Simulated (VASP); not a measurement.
# GaPH2 in VASP: notebook, part 2 of 2

VASP 6.6.1. The steps go on from the part before.

### 4 Single point, PBE+D3(BJ)

This run uses another cell than the first one.

The input, INCAR:

```
ALGO = Normal
DIPOL = 0.5 0.5 0.501
EDIFF = 1E-6
ENCUT = 400
GGA = PE
GGA_COMPAT = False
IDIPOL = 3
ISIF = 2
ISMEAR = 0
IVDW = 12
LASPH = True
LCHARG = True
LDIPOL = True
LELF = True
LREAL = False
LVACPOTAV = True
LVHAR = True
LWAVE = False
NBANDS = 18
NELM = 120
NELMDL = -8
PREC = Accurate
SIGMA = 0.02
```

The input, KPOINTS:

```
k-points
0
Gamma
  9 9 1
```

The input, POSCAR:

```
GaPH2
1.0
    4.1110000000      0.0000000000      0.0000000000
   -2.0555000000      3.5602304349      0.0000000000
    0.0000000000      0.0000000000     32.0000000000
Ga P H
1 1 2
Direct
    0.3333333333      0.6666666667      0.5126086259
    0.6666666667      0.3333333333      0.4875160361
    0.3333333333      0.6666666667      0.5625233616
    0.6666666667      0.3333333333      0.4419296116
```

Potentials or basis: VASP PAW PBE potentials, release 64 (Ga_d, P, H).

On the command line:

```
$ cat potpaw_PBE.64/Ga_d/POTCAR potpaw_PBE.64/P/POTCAR potpaw_PBE.64/H/POTCAR > POTCAR
$ mpirun -np 1 vasp_std > vasp.out
```

OUTCAR:

```text
EDIFF = 1E-6
   ENCUT = 400
   GGA = PE
   ISIF = 2
   ISMEAR = 0
   IVDW = 12
   LASPH = True
   LREAL = False
   NELM = 120
   NELMDL = -8
   PREC = Accurate
 IVDW          = 12

 ion  position               nearest neighbor table
   1  0.333  0.667  0.513-   3 1.60   2 2.51   2 2.51   2 2.51
   2  0.667  0.333  0.488-   4 1.46   1 2.51   1 2.51   1 2.51
   3  0.333  0.667  0.563-   1 1.60
   4  0.667  0.333  0.442-   2 1.46

  LATTYP: Found a hexagonal cell.
 ALAT       =     4.1110000000
 C/A-ratio  =     7.7839941620

  Lattice vectors:

 A1 = (   4.1110000000,   0.0000000000,   0.0000000000)
 A2 = (  -2.0555000000,   3.5602304349,   0.0000000000)
 A3 = (   0.0000000000,   0.0000000000,  32.0000000000)

Analysis of symmetry for initial positions (statically):
=====================================================================
 Subroutine PRICEL returns:
 Original cell was already a primitive cell.

 Routine SETGRP: Setting up the symmetry group for a
 hexagonal supercell.

 Subroutine GETGRP returns: Found  6 space group operations
 (whereof  6 operations were pure point group operations)
 out of a pool of 24 trial point group operations.

[... 162 lines left out ...]
 fundamental gap:      1.8103205537
 Fermi energy:        -4.5267689842

 k-point     1 :       0.0000    0.0000    0.0000
  band No.  band energies     occupation
      1     -18.2992      2.00000
      2     -18.2992      2.00000
      3     -18.2887      2.00000
      4     -18.1844      2.00000
      5     -18.1844      2.00000
      6     -15.2074      2.00000
[... 229 lines left out ...]
      5     -18.1926      2.00000
      6     -14.0932      2.00000
[... 10 lines left out ...]
     17       3.6607      0.00000
     18       3.8872      0.00000

------------------------ aborting loop because EDIFF is reached ----------------------------------------

 Edisp (eV)   -0.31036

 E8    (eV) :    -0.1270

  FORCE on cell =-STRESS in cart. coord.  units (eV):
  Direction    XX          YY          ZZ          XY          YZ          ZX
  --------------------------------------------------------------------------------------
  -------------------------------------------------------------------------------------
  Total      -2.99018    -2.99018    -2.45605     0.00000     0.00000     0.00000
  in kB     -10.22897   -10.22897    -8.40178     0.00000     0.00000     0.00000
  external pressure =       -9.62 kB  Pullay stress =        0.00 kB

 VOLUME and BASIS-vectors are now :
 -----------------------------------------------------------------------------
  energy-cutoff  :      400.00
  volume of cell :      468.36
      direct lattice vectors                 reciprocal lattice vectors
     4.111000000  0.000000000  0.000000000     0.243249818  0.140440348  0.000000000
    -2.055500000  3.560230435  0.000000000     0.000000000  0.280880695  0.000000000
     0.000000000  0.000000000 32.000000000     0.000000000  0.000000000  0.031250000

 POSITION                                       TOTAL-FORCE (eV/Angst)
 -----------------------------------------------------------------------------------
     -0.00000      2.37349     16.40348        -0.000000     -0.000000     -0.123203
      2.05550      1.18674     15.60051         0.000000      0.000000     -0.064183
     -0.00000      2.37349     18.00075         0.000000      0.000000     -0.500371
      2.05550      1.18674     14.14175         0.000000      0.000000      0.687756
 -----------------------------------------------------------------------------------
    total drift:                               -0.000003      0.000002      0.000743

  FREE ENERGIE OF THE ION-ELECTRON SYSTEM (eV)
  ---------------------------------------------------
  free  energy   TOTEN  =       -15.5902500281 eV

  energy  without entropy=      -15.5902500281  energy(sigma->0) =      -15.59025003

 vacuum level on the upper side and lower side of the slab         1.552         0.256
```

stdout:

```text
POSCAR found type information on POSCAR GaP H
 POSCAR found :  3 types and       4 ions
 scaLAPACK will be used
 LDA part: xc-table for (Slater+PW92), standard interpolation
 POSCAR, INCAR and KPOINTS ok, starting setup
 FFT: planning ... GRIDC
 FFT: planning ... GRID_SOFT
 FFT: planning ... GRID
 WAVECAR not read
 entering main loop
 -----------------------------------------------------------------------------
|                                                                             |
|           W    W    AA    RRRRR   N    N  II  N    N   GGGG   !!!           |
|           W    W   A  A   R    R  NN   N  II  NN   N  G    G  !!!           |
|           W    W  A    A  R    R  N N  N  II  N N  N  G       !!!           |
|           W WW W  AAAAAA  RRRRR   N  N N  II  N  N N  G  GGG   !            |
|           WW  WW  A    A  R   R   N   NN  II  N   NN  G    G                |
|           W    W  A    A  R    R  N    N  II  N    N   GGGG   !!!           |
|                                                                             |
|     Did not find any points to average over, which means that no vacuum     |
|     field-free region was found. Please increase the size of  your cell     |
|     in the dimension of the dipole correction to obtain accurate            |
|     workfunction values.                                                    |
|                                                                             |
 -----------------------------------------------------------------------------
```

It took 2.5 min on 1 thread of Intel Xeon 8481C, shared host; peak memory 0.45 GiB.

Results:

```yaml
Free_energy: -15.5903 eV
Largest_force: 0.688 eV/Å
Band_gap_on_the_k_mesh: 1.81 eV
Dispersion_energy_per_atom: -0.078 eV
```

Forces in eV/Å, atoms in the order of the input:
```
Ga   0.000  0.000 -0.123
P    0.000  0.000 -0.064
H    0.000  0.000 -0.500
H    0.000  0.000  0.688
```

Levels at points of the mesh, in eV from the valence-band top:
| k point | band 8 | band 9 | band 10 | band 11 | band 12 | band 13 |
| --- | --- | --- | --- | --- | --- | --- |
| (0.00, 0.00, 0.00) | -1.87 | 0.00 | 0.00 | 1.81 | 4.07 | 5.02 |

### 5 Single point, PBE+D3(BJ)

This run uses another cell than the first one.

The input, INCAR:

```
  ALGO = Normal
  DIPOL = 0.5 0.5 0.501
  EDIFF = 1E-6
  ENCUT = 400
  GGA = PE
  GGA_COMPAT = F
  IDIPOL = 3
  ISIF = 2
  ISMEAR = 0
  IVDW = 12
  LASPH = T
  LCHARG = F
  LDIPOL = T
  LREAL = F
  LWAVE = F
  NBANDS = 18
  NELM = 120
  NELMDL = -8
  PREC = Accurate
  SIGMA = 0.02
```

KPOINTS is that of step 4.

The input, POSCAR:

```
GaPH2
1.0
    4.1110000000      0.0000000000      0.0000000000
   -2.0555000000      3.5602304349      0.0000000000
    0.0000000000      0.0000000000     32.0000000000
Ga P H
1 1 2
Direct
    0.3333333333      0.6666666667      0.5123449696
    0.6666666667      0.3333333333      0.4878896107
    0.3333333333      0.6666666667      0.5609921116
    0.6666666667      0.3333333333      0.4434608616
```

Potentials or basis: VASP PAW PBE potentials, release 64 (Ga_d, P, H).

On the command line:

```
$ cat potpaw_PBE.64/Ga_d/POTCAR potpaw_PBE.64/P/POTCAR potpaw_PBE.64/H/POTCAR > POTCAR
$ mpirun -np 1 vasp_std > vasp.out
```

OUTCAR:

```text
EDIFF = 1E-6
   ENCUT = 400
   GGA = PE
   ISIF = 2
   ISMEAR = 0
   IVDW = 12
   LASPH = T
   LREAL = F
   NELM = 120
   NELMDL = -8
   PREC = Accurate
 IVDW          = 12

 ion  position               nearest neighbor table
   1  0.333  0.667  0.512-   3 1.56   2 2.50   2 2.50   2 2.50
   2  0.667  0.333  0.488-   4 1.42   1 2.50   1 2.50   1 2.50
   3  0.333  0.667  0.561-   1 1.56
   4  0.667  0.333  0.443-   2 1.42

  LATTYP: Found a hexagonal cell.
 ALAT       =     4.1110000000
[... 447 lines left out ...]
  --------------------------------------------------------------------------------------
  -------------------------------------------------------------------------------------
  Total      -2.95637    -2.95637    -0.50346     0.00000     0.00000    -0.00000
  in kB     -10.11331   -10.11331    -1.72227     0.00000     0.00000    -0.00000
  external pressure =       -7.32 kB  Pullay stress =        0.00 kB

 VOLUME and BASIS-vectors are now :
 -----------------------------------------------------------------------------
  energy-cutoff  :      400.00
  volume of cell :      468.36
      direct lattice vectors                 reciprocal lattice vectors
     4.111000000  0.000000000  0.000000000     0.243249818  0.140440348  0.000000000
    -2.055500000  3.560230435  0.000000000     0.000000000  0.280880695  0.000000000
     0.000000000  0.000000000 32.000000000     0.000000000  0.000000000  0.031250000

 POSITION                                       TOTAL-FORCE (eV/Angst)
 -----------------------------------------------------------------------------------
     -0.00000      2.37349     16.39504        -0.000000      0.000000     -0.481088
      2.05550      1.18674     15.61247         0.000000     -0.000000      0.462774
     -0.00000      2.37349     17.95175         0.000000     -0.000000      0.013983
      2.05550      1.18674     14.19075         0.000000     -0.000000      0.004331
 -----------------------------------------------------------------------------------
    total drift:                               -0.000003      0.000003      0.000074

  FREE ENERGIE OF THE ION-ELECTRON SYSTEM (eV)
  ---------------------------------------------------
  free  energy   TOTEN  =       -15.6247962725 eV

  energy  without entropy=      -15.6247962725  energy(sigma->0) =      -15.62479627

 vacuum level on the upper side and lower side of the slab         1.533         0.248
```

OSZICAR:

```text
N       E                     dE             d eps       ncg     rms          rms(c)
DAV:   1     0.761860230074E+02    0.76186E+02   -0.66713E+03   528   0.623E+02
DAV:   2    -0.763222792003E+01   -0.83818E+02   -0.81587E+02   538   0.154E+02
DAV:   3    -0.158247503590E+02   -0.81925E+01   -0.81608E+01   570   0.492E+01
[... 18 lines left out ...]
DAV:  22    -0.153126607346E+02   -0.40518E-04   -0.15992E-06   516   0.592E-03    0.852E-04
DAV:  23    -0.153126793161E+02   -0.18582E-04   -0.74945E-07   436   0.320E-03    0.995E-04
DAV:  24    -0.153126852179E+02   -0.59018E-05   -0.15428E-07   420   0.194E-03    0.295E-04
DAV:  25    -0.153126879945E+02   -0.27766E-05   -0.87998E-08   392   0.108E-03    0.203E-04
DAV:  26    -0.153126889701E+02   -0.97563E-06   -0.22039E-08   414   0.687E-04
   1 F= -.15624796E+02 E0= -.15624796E+02  d E =-.149660E-24
```

Run time: 2.1 min. Hardware: 1 thread of Intel Xeon 8481C, shared host; peak memory 0.45 GiB.

What came out:

- Free energy: -15.6248 eV
- Largest force: 0.481 eV/Å
- Band gap on the k mesh: 1.81 eV
- Dispersion energy per atom: -0.078 eV

Forces in eV/Å, atoms in the order of the input:
```
Ga   0.000  0.000 -0.481
P    0.000  0.000  0.463
H    0.000  0.000  0.014
H    0.000  0.000  0.004
```

### 6 The runs side by side

```tsv
cell	gap on the mesh (eV)	largest force (eV/Å)
a = 4.033, b = 4.033, c = 32.000 Å, angles 90.0, 90.0, 120.0°, 4 atoms, atomic positions A	2.01	0.98
a = 4.033, b = 4.033, c = 32.000 Å, angles 90.0, 90.0, 120.0°, 4 atoms, atomic positions B	2.03	1.72
a = 4.111, b = 4.111, c = 32.000 Å, angles 90.0, 90.0, 120.0°, 4 atoms, atomic positions C	1.81	0.69
a = 4.111, b = 4.111, c = 32.000 Å, angles 90.0, 90.0, 120.0°, 4 atoms, atomic positions D	1.81	0.48
```

Alike in all rows: task single point; level PBE+D3(BJ); potentials or basis VASP PAW PBE potentials, release 64 (Ga_d, P, H); no spin polarisation; k mesh 9 × 9 × 1; cutoff (eV) 400; smearing gaussian 0.02 eV.

Absolute energies hang on the potentials; compare differences alone.
